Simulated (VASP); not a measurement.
# Si3N4 (Fd-3m) in VASP: relaxation of the atoms with PBEsol

Aim: the relaxation of the atoms of Si3N4 with PBEsol.

Everything below comes from runs of VASP 6.6.1. Logs are shortened: lines on timing, memory, paths and dates and some standing lists are left out, and cuts for length are marked.

**1. The cell of the first run**

Symmetry: Fd-3m, No. 227, cubic system. The conventional cell has a = 7.421 Å, b = 7.421 Å, c = 7.421 Å, α = 90.00°, β = 90.00°, γ = 90.00°. Si (site symmetry -3m) has 6 N at 1.80 Å within 2.4 Å. Si (site symmetry -43m) has 4 N at 1.70 Å within 2.3 Å. Within 2.3 Å of N (site symmetry 3m) lie 4 Si at 1.70 to 1.80 Å.

**2. Relaxation of the atoms, PBEsol (7.30 Å³/atom)**

Input file INCAR:

```
PREC     = Accurate       # precision mode
ENCUT    = 520            # plane-wave cutoff, eV
EDIFF    = 1E-7           # SCF threshold, eV
ISMEAR   = 0              # smearing method
SIGMA    = 0.02           # smearing width, eV
LREAL    = F              # projectors in reciprocal space
LASPH    = T              # aspherical terms in the spheres
NELM     = 80             # most SCF steps
ALGO     = Normal         # electronic algorithm
ISIF     = 2              # what is computed and relaxed
LWAVE    = F              # write WAVECAR
LCHARG   = F              # write CHGCAR
GGA      = PS             # functional
IBRION   = 2              # ionic algorithm
NSW      = 50             # ionic steps
EDIFFG   = -0.01          # ionic threshold
```

Input file KPOINTS:

```
regular mesh
0
Gamma
  6 6 6
```

Input file POSCAR:

```
Si3N4
1.0
    0.0000000000      3.7104555069      3.7104555069
    3.7104555069      0.0000000000      3.7104555069
    3.7104555069      3.7104555069      0.0000000000
Si N
6 8
Direct
    0.1250000000      0.1250000000      0.6250000000
    0.1250000000      0.6250000000      0.1250000000
    0.6250000000      0.1250000000      0.1250000000
    0.1250000000      0.1250000000      0.1250000000
    0.7500000000      0.7500000000      0.7500000000
    0.5000000000      0.5000000000      0.5000000000
    0.3680141462      0.3680141462      0.3680141462
    0.3540424386      0.8819858538      0.8819858538
    0.8819858538      0.8819858538      0.3540424386
    0.8819858538      0.3540424386      0.8819858538
    0.3680141462      0.3680141462      0.8959575614
    0.3680141462      0.8959575614      0.3680141462
    0.8819858538      0.8819858538      0.8819858538
    0.8959575614      0.3680141462      0.3680141462
```

Potentials or basis: VASP PAW PBE potentials, release 64 (Si, N).

Run with:

```
cat potpaw_PBE.64/Si/POTCAR potpaw_PBE.64/N/POTCAR > POTCAR
mpirun -np 1 vasp_std > vasp.out
```

OUTCAR:

```text
PREC = Accurate
   ENCUT = 520
   EDIFF = 1E-7
   ISMEAR = 0
   LREAL = F
   LASPH = T
   NELM = 80
   ISIF = 2
   GGA = PS
   IBRION = 2
   NSW = 50
   EDIFFG = -0.01

 ion  position               nearest neighbor table
   1  0.125  0.125  0.625-   7 1.80  13 1.80  10 1.80  12 1.80   8 1.80  14 1.80   4 2.62   2 2.62
                             3 2.62   4 2.62   2 2.62   3 2.62   6 3.08   5 3.08   5 3.08   6 3.08
   2  0.125  0.625  0.125-   7 1.80  13 1.80   9 1.80  11 1.80   8 1.80  14 1.80   4 2.62   1 2.62
                             1 2.62   3 2.62   4 2.62   3 2.62   6 3.08   5 3.08   5 3.08   6 3.08
   3  0.625  0.125  0.125-   7 1.80  13 1.80  10 1.80  11 1.80  12 1.80   9 1.80   4 2.62   1 2.62
                             2 2.62   1 2.62   2 2.62   4 2.62   6 3.08   5 3.08   6 3.08   5 3.08
   4  0.125  0.125  0.125-   8 1.80  10 1.80  12 1.80  14 1.80   9 1.80  11 1.80   1 2.62   2 2.62
                             3 2.62   1 2.62   2 2.62   3 2.62   5 3.08   6 3.08   5 3.08   6 3.08
   5  0.750  0.750  0.750-   8 1.70   9 1.70  10 1.70  13 1.70   2 3.08   3 3.08   1 3.08   2 3.08
                             3 3.08   4 3.08   1 3.08   3 3.08   4 3.08   1 3.08   2 3.08   4 3.08
   6  0.500  0.500  0.500-  11 1.70  12 1.70  14 1.70   7 1.70   2 3.08   3 3.08   1 3.08   3 3.08
                             4 3.08   1 3.08   2 3.08   4 3.08   1 3.08   3 3.08   4 3.08   2 3.08
   7  0.368  0.368  0.368-   6 1.70   1 1.80   3 1.80   2 1.80
   8  0.354  0.882  0.882-   5 1.70   4 1.80   1 1.80   2 1.80
   9  0.882  0.882  0.354-   5 1.70   4 1.80   2 1.80   3 1.80
  10  0.882  0.354  0.882-   5 1.70   4 1.80   1 1.80   3 1.80
  11  0.368  0.368  0.896-   6 1.70   4 1.80   2 1.80   3 1.80
  12  0.368  0.896  0.368-   6 1.70   4 1.80   1 1.80   3 1.80
  13  0.882  0.882  0.882-   5 1.70   1 1.80   3 1.80   2 1.80
  14  0.896  0.368  0.368-   6 1.70   4 1.80   1 1.80   2 1.80

  LATTYP: Found a face centered cubic cell.
 ALAT       =     7.4209110138

  Lattice vectors:

 A1 = (   0.0000000000,   3.7104555069,   3.7104555069)
 A2 = (   3.7104555069,   0.0000000000,   3.7104555069)
 A3 = (   3.7104555069,   3.7104555069,   0.0000000000)

Analysis of symmetry for initial positions (statically):
=====================================================================
 Subroutine PRICEL returns:
 Original cell was already a primitive cell.

 Routine SETGRP: Setting up the symmetry group for a
 face centered cubic supercell.

 Subroutine GETGRP returns: Found 48 space group operations
 (whereof 24 operations were pure point group operations)
 out of a pool of 48 trial point group operations.

The static configuration has the point symmetry T_d .
 The point group associated with its full space group is O_h .

Analysis of symmetry for dynamics (positions and initial velocities):
=====================================================================
 Subroutine PRICEL returns:
 Original cell was already a primitive cell.

 Routine SETGRP: Setting up the symmetry group for a
 face centered cubic supercell.

 Subroutine GETGRP returns: Found 48 space group operations
 (whereof 24 operations were pure point group operations)
 out of a pool of 48 trial point group operations.

The dynamic configuration has the point symmetry T_d .
 The point group associated with its full space group is O_h .

 Subroutine INISYM returns: Found 48 space group operations
 (whereof 24 operations are pure point group operations),
 and found     1 'primitive' translations

----------------------------------------------------------------------------------------

                                     Primitive cell

  volume of cell :     102.1672

  direct lattice vectors                    reciprocal lattice vectors
     0.000000000  3.710455507  3.710455507    -0.134754345  0.134754345  0.134754345
     3.710455507  0.000000000  3.710455507     0.134754345 -0.134754345  0.134754345
     3.710455507  3.710455507  0.000000000     0.134754345  0.134754345 -0.134754345

  length of vectors
     5.247376500  5.247376500  5.247376500     0.233401371  0.233401371  0.233401371

  position of ions in fractional coordinates (direct lattice)
     0.125000000  0.125000000  0.625000000
     0.125000000  0.625000000  0.125000000
     0.625000000  0.125000000  0.125000000
     0.125000000  0.125000000  0.125000000
     0.750000000  0.750000000  0.750000000
     0.500000000  0.500000000  0.500000000
     0.368014146  0.368014146  0.368014146
     0.354042439  0.881985854  0.881985854
     0.881985854  0.881985854  0.354042439
     0.881985854  0.354042439  0.881985854
     0.368014146  0.368014146  0.895957561
     0.368014146  0.895957561  0.368014146
     0.881985854  0.881985854  0.881985854
     0.895957561  0.368014146  0.368014146

  ion indices of the primitive-cell ions
   primitive index   ion index
                 1           1
                 2           2
                 3           3
                 4           4
                 5           5
                 6           6
                 7           7
                 8           8
                 9           9
                10          10
                11          11
                12          12
                13          13
                14          14

----------------------------------------------------------------------------------------

 KPOINTS: regular mesh

Automatic generation of k-mesh.
 Grid dimensions read from file:
 generate k-points for:    6    6    6

 Generating k-lattice:

  Cartesian coordinates                     Fractional coordinates (reciprocal lattice)
    -0.022459057  0.022459057  0.022459057     0.166666667  0.000000000  0.000000000
     0.022459057 -0.022459057  0.022459057     0.000000000  0.166666667  0.000000000
     0.022459057  0.022459057 -0.022459057     0.000000000  0.000000000  0.166666667

  Length of vectors
     0.038900229  0.038900229  0.038900229

  Shift w.r.t. Gamma in fractional coordinates (k-lattice)
     0.000000000  0.000000000  0.000000000

 Subroutine IBZKPT returns following result:
 ===========================================

 Found     16 irreducible k-points:

 Following reciprocal coordinates:
            Coordinates               Weight
  0.000000  0.000000  0.000000      1.000000
  0.166667  0.000000  0.000000      8.000000
  0.333333  0.000000  0.000000      8.000000
  0.500000  0.000000  0.000000      4.000000
  0.166667  0.166667  0.000000      6.000000
  0.333333  0.166667  0.000000     24.000000
[... 8 lines left out ...]
 -0.333333  0.333333  0.166667     24.000000
 -0.333333  0.500000  0.166667     12.000000
   k-points           NKPTS =     16   k-points in BZ     NKDIM =     16   number of bands    NBANDS=     40
   number of dos      NEDOS =    301   number of ions     NIONS =     14
   total plane-waves  NPLWV =  64000
   dimension x,y,z NGX =    40 NGY =   40 NGZ =   40
   dimension x,y,z NGXF=    80 NGYF=   80 NGZF=   80
   ions per type =               6   8
   NGX,Y,Z   is equivalent  to a cutoff of  12.67, 12.67, 12.67 a.u.
   NGXF,Y,Z  is equivalent  to a cutoff of  25.35, 25.35, 25.35 a.u.
 SYSTEM =  unknown system
   PREC   = accura    normal or accurate (medium, high low for compatibility)
   ISTART =      0    job   : 0-new  1-cont  2-samecut
   ICHARG =      2    charge: 1-file 2-atom 10-const
   ISPIN  =      1    spin polarized calculation?
   LNONCOLLINEAR =      F non collinear calculations
   LSORBIT =      F    spin-orbit coupling
   LASPH  =      T    aspherical Exc in radial PAW
   ENCUT  =  520.0 eV  38.22 Ry    6.18 a.u.   9.76  9.76  9.76*2*pi/ulx,y,z
   NELM   =     80;   NELMIN=  2; NELMDL= -5     # of ELM steps
   EDIFF  = 0.1E-06   stopping-criterion for ELM
   LREAL  =      F    real-space projection
   EDIFFG = -.1E-01   stopping-criterion for IOM
   NSW    =     50    number of steps for IOM
   IBRION =      2    ionic relax: 0-MD 1-quasi-New 2-CG
   NFREE  =      1    steps in history (QN), initial steepest desc. (CG)
   ISIF   =      2    stress and relaxation
   ISYM   =      2    0-nonsym 1-usesym 2-fastsym
   POTIM  = 0.5000    time-step for ionic-motion
   TEBEG  =    0.0;   TEEND  =   0.0 temperature during run
   PSTRESS=    0.0 pullay stress
   NELECT =      64.0000    total number of electrons
   NUPDOWN=      -1.0000    fix difference up-down
   EMIN   =  10.00;   EMAX   =-10.00  energy-range for DOS
   EFERMI =   0.00;   METHOD = LEGACY
   ISMEAR =     0;   SIGMA  =   0.02  broadening in eV -4-tet -1-fermi 0-gaus
   EFERMI_NEDOS =   21; number of points for ismear=-14 and -15
   IALGO  =     38    algorithm
   IMIX   =      4    mixing-type and parameters
     AMIX     =   0.40;   BMIX     =  1.00
     AMIX_MAG =   1.60;   BMIX_MAG =  1.00
  volume/ion in A,a.u.               =       7.30        49.25
  Fermi-wavevector in a.u.,A,eV,Ry     =   1.400762  2.647056 26.696445  1.962133
  Thomas-Fermi vector in A             =   2.523690
   LORBIT       =      0    0 simple, 1 ext, 2 COOP (PROOUT), +10 PAW based schemes
   GGA     = PS    functional components
   LHFCALC =     F    Hartree Fock is set to
   AEXX    =    0.0000 exact exchange contribution
   IVDW    =     0    specifies the selected vdW correction
   LEPSILON=     F    determine dielectric tensor
   LRPA    =     F    only Hartree local field effects (RPA)
 conjugate gradient relaxation of ions
 non-spin polarized calculation
 Gauss-broadening in eV      SIGMA  =   0.02
  energy-cutoff  :      520.00
  volume of cell :      102.17
 maximum number of plane-waves:      2778
   NGX = 19   NGY = 19   NGZ = 19

--------------------------------------- Ionic step        1  -------------------------------------------

 number of electron      63.9999988 magnetization

 Free energy of the ion-electron system (eV)
  ---------------------------------------------------
  ext. energy  EPLUGINS =         0.00000000
  ---------------------------------------------------
  free energy    TOTEN  =      -117.24654799 eV

  energy without entropy =     -117.24654799  energy(sigma->0) =     -117.24654799

------------------------ aborting loop because EDIFF is reached ----------------------------------------

  FORCE on cell =-STRESS in cart. coord.  units (eV):
  Direction    XX          YY          ZZ          XY          YZ          ZX
  --------------------------------------------------------------------------------------
  -------------------------------------------------------------------------------------
  Total       32.9663305     32.9663305     32.9663305      0.0000000      0.0000000      0.0000000
  in kB      516.9749624    516.9749624    516.9749624      0.0000000      0.0000000      0.0000000
  external PRESSURE =     516.9749624 kB  Pullay stress =       0.0000000 kB
[... 81 lines left out ...]
  energy  without entropy=     -117.2428807046  energy(sigma->0) =     -117.24288070

--------------------------------------- Ionic step        3  -------------------------------------------

 number of electron      63.9999988 magnetization

 Free energy of the ion-electron system (eV)
  ---------------------------------------------------
  ext. energy  EPLUGINS =         0.00000000
  ---------------------------------------------------
  free energy    TOTEN  =      -117.24751871 eV

  energy without entropy =     -117.24751871  energy(sigma->0) =     -117.24751871

 E-fermi :  11.1559     XC(G=0): -13.1060

 val. band max:       11.0629738227   @ k =   0.0000   0.0000   0.0000
 cond. band min:      14.8423632649   @ k =   0.0000   0.0000   0.0000
 fundamental gap:      3.7793894422
 Fermi energy:        11.1558703314

 k-point     1 :       0.0000    0.0000    0.0000
  band No.  band energies     occupation
      1      -9.2336      2.00000
      2      -5.3368      2.00000
      3      -4.3004      2.00000
      4      -4.3004      2.00000
      5      -4.3004      2.00000
      6      -3.0691      2.00000
[... 718 lines left out ...]
  FREE ENERGIE OF THE ION-ELECTRON SYSTEM (eV)
  ---------------------------------------------------
  free  energy   TOTEN  =      -117.2475187101 eV

  energy  without entropy=     -117.2475187101  energy(sigma->0) =     -117.24751871

 reached required accuracy - stopping structural energy minimisation
```

Run time: 4 min. Hardware: 1 thread of Intel Xeon 8481C, shared host; peak memory 0.26 GiB.

What came out:

```yaml
Free_energy: -117.2475 eV
Energy_gained_by_relaxing: 0.1 meV/atom
Ionic_steps: 3
Pressure_after_relaxing: 51.6 GPa
Band_gap_on_the_k_mesh: 3.78 eV
```

The path:
| step | energy change (eV) | largest force (eV/Å) | pressure (GPa) |
| --- | --- | --- | --- |
| 1 | 0.0000 | 0.1266 | 51.70 |
| 2 | 0.0037 | 0.2770 | 51.46 |
| 3 | -0.0010 | 0.0002 | 51.62 |

Final structure:
```
Si N
1.0
     0.00000    3.71046    3.71046
     3.71046    0.00000    3.71046
     3.71046    3.71046    0.00000
Si N
6 8
Direct
  0.12500 0.12500 0.62500
  0.12500 0.62500 0.12500
  0.62500 0.12500 0.12500
  0.12500 0.12500 0.12500
  0.75000 0.75000 0.75000
  0.50000 0.50000 0.50000
  0.36816 0.36816 0.36816
  0.35449 0.88184 0.88184
  0.88184 0.88184 0.35449
  0.88184 0.35449 0.88184
  0.36816 0.36816 0.89551
  0.36816 0.89551 0.36816
  0.88184 0.88184 0.88184
  0.89551 0.36816 0.36816
```

Levels at points of the mesh, in eV from the valence-band top:
```
           k point  band 29  band 30  band 31  band 32  band 33  band 34  band 35  band 36
(0.00, 0.00, 0.00)    -0.31     0.00     0.00     0.00     3.78     3.78     3.78     5.48
(0.50, 0.00, 0.00)    -0.52    -0.52    -0.50    -0.50     5.39     6.03     6.03     7.33
(0.50, 0.50, 0.00)    -1.30    -1.30    -0.64    -0.64     7.14     7.14     7.49     7.49
```

Caveat: the PAW data sets were made with another functional, which shifts forces and pressure a little.
